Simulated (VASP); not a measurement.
Wanted: the native input for a VASP 6.6.1 run.

```
Task                   : single point
Functional             : PBE
Potentials or basis    : VASP PAW PBE potentials, release 64 (Zr_sv, Ti_sv, B)
Cutoff                 : 500 eV
k mesh                 : 5 × 5 × 3
Occupations            : gaussian, width 0.2 eV
Spin                   : no spin polarisation
Dipole correction      : no
Further INCAR settings : ALGO = Normal; EDIFF = 1e-06; NBANDS = 32
```

The structure of ZrTi2B3 lies in POSCAR:

```
ZrTi2B3
1.0
    4.7934360692      0.0000000000      0.0000000000
   -2.3967180346      4.1512374073      0.0000000000
    0.0000000000      0.0000000000      7.6711493875
Zr Ti B
1 2 3
Direct
    0.0000000000      0.0000000000      0.5000000000
    0.3333333333      0.6666666667      0.5000000000
    0.6666666667      0.3333333333      0.5000000000
    0.0000000000      0.0000000000      0.7939630843
    0.0000000000      0.0000000000      0.2060369157
    0.0000000000      0.0000000000      0.0000000000
```

The cell was generated, and may not be a known phase.

The input as run:

INCAR

```
  ALGO = Normal
  EDIFF = 1E-6
  ENCUT = 500
  GGA = PE
  GGA_COMPAT = False
  ISIF = 2
  ISMEAR = 0
  LASPH = True
  LCHARG = False
  LREAL = False
  LWAVE = False
  NBANDS = 32
  NELM = 120
  PREC = Accurate
  SIGMA = 0.2
```

KPOINTS

```
k-points
0
Gamma
  5 5 3
```

Potentials or basis: VASP PAW PBE potentials, release 64 (Zr_sv, Ti_sv, B).

Command:

```sh
$ cat potpaw_PBE.64/Zr_sv/POTCAR potpaw_PBE.64/Ti_sv/POTCAR potpaw_PBE.64/B/POTCAR > POTCAR
$ mpirun -np 1 vasp_std > vasp.out
```

It gave:

The pressure is -0.3 GPa. The largest force is 0.017 eV/Å and the band gap on the k mesh is zero (an odd number of electrons rules out a gap without spin polarisation).

Caveat: an odd number of electrons without spin polarisation forces a metal; a magnetic or distorted state may lie lower.

It took 50 s on 1 thread of Intel Xeon 8481C, with other jobs on the host, peak memory 0.27 GiB.
